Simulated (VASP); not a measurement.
A run of VASP 6.6.1 is set up as follows.

File INCAR:

```
PREC     = Accurate       # precision mode
ENCUT    = 520            # plane-wave cutoff, eV
EDIFF    = 1E-7           # SCF threshold, eV
ISMEAR   = 0              # smearing method
SIGMA    = 0.05           # smearing width, eV
LREAL    = F              # projectors in reciprocal space
LASPH    = T              # aspherical terms in the spheres
NELM     = 60             # most SCF steps
ALGO     = Normal         # electronic algorithm
ISIF     = 2              # what is computed and relaxed
LWAVE    = F              # write WAVECAR
LCHARG   = F              # write CHGCAR
GGA      = CA             # functional
NBANDS   = 84             # bands
```

Contents of KPOINTS:

```
Automatic mesh
0
Gamma
  4 3 3
```

The input POSCAR:

```
Zn12H
1.0
    5.3200000000      0.0000000000      0.0000000000
   -3.9900000000      6.9108830000      0.0000000000
    0.0000000000      0.0000000000      4.9369600000
Zn H
12 1
Direct
   -0.0318179033     -0.0091379061      0.0624931132
    0.1742957292      0.2217349071      0.4869223166
   -0.0094214546      0.3386801658      0.0025631158
    0.1758107309      0.5463005234      0.5291418201
   -0.0029169230      0.6754115212     -0.0244480409
    0.1784618684      0.8728373784      0.4689065741
    0.4965377914      0.0029614161      0.0002238219
    0.6804221453      0.2131606048      0.4767445959
    0.5114602812      0.3548315027      0.0458701306
    0.6757450842      0.5495934456      0.5235252058
    0.4829255398      0.6643433263      0.0156179106
    0.6787184460      0.8809777274      0.5514032927
    0.3093114570      0.1309977321      0.8674660115
```

Potentials or basis: VASP PAW LDA potentials, release 64 (Zn, H).

Run with:

```console
$ cat potpaw_LDA.64/Zn/POTCAR potpaw_LDA.64/H/POTCAR > POTCAR
$ mpirun -np 1 vasp_std > vasp.out
```

Question: What does it give for the largest force?

Answer: 0.115 eV/Å.

Question: What does it give for the pressure?

Answer: -5.4 GPa.

Stress tensor (GPa, compression positive):
```
-3.74 -1.43  0.21
-1.43 -8.95 -0.09
 0.21 -0.09 -3.55
```

Caveat: the k points lie up to 0.42 Å⁻¹ apart.

A run of the LDA single point behind this (13 atoms in its input) needed 4.8 min of wall time on one MPI rank of Intel Xeon Platinum 8488C (Sapphire Rapids). The host was shared with other jobs.
